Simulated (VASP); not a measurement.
Input of a VASP 6.6.1 run:

Contents of INCAR:

```
PREC = Accurate
ENCUT = 500
EDIFF = 1E-7
ISMEAR = 0
SIGMA = 0.1
LREAL = F
LASPH = T
NELM = 120
ALGO = Normal
ISIF = 3
LWAVE = F
LCHARG = F
GGA = PS
IBRION = 2
NSW = 100
EDIFFG = -0.05
GGA_COMPAT = F
NELMIN = 4
```

Contents of KPOINTS:

```
Automatic mesh
0
Gamma
  10 10 10
```

The input POSCAR:

```
Ru
1.0
   -1.4909806600      1.4909806600      1.4909806600
    1.4909806600     -1.4909806600      1.4909806600
    1.4909806600      1.4909806600     -1.4909806600
Ru
1
Direct
    0.0000000000      0.0000000000      0.0000000000
```

Potentials or basis: VASP PAW PBE potentials, release 64 (Ru_pv).

Command:

```sh
$ cat potpaw_PBE.64/Ru_pv/POTCAR > POTCAR
$ mpirun -np 1 vasp_std > vasp.out
```

(1) Predict the relaxed volume.

(2) What does it give for the space group after relaxing (to 0.1 Å)?

(3) Predict the band gap on the k mesh.

Results:

(1) 13.77 Å³/atom.

(2) Im-3m (No. 229).

(3) zero (bands 7 and 8 overlap by 3.36 eV).

Caveat: the PAW data sets were made with another functional, which shifts forces and pressure a little.

The PBEsol cell relaxation behind this needed 20 s on one MPI rank of Intel Xeon 8481C. The host was shared with other jobs, which can slow a run.
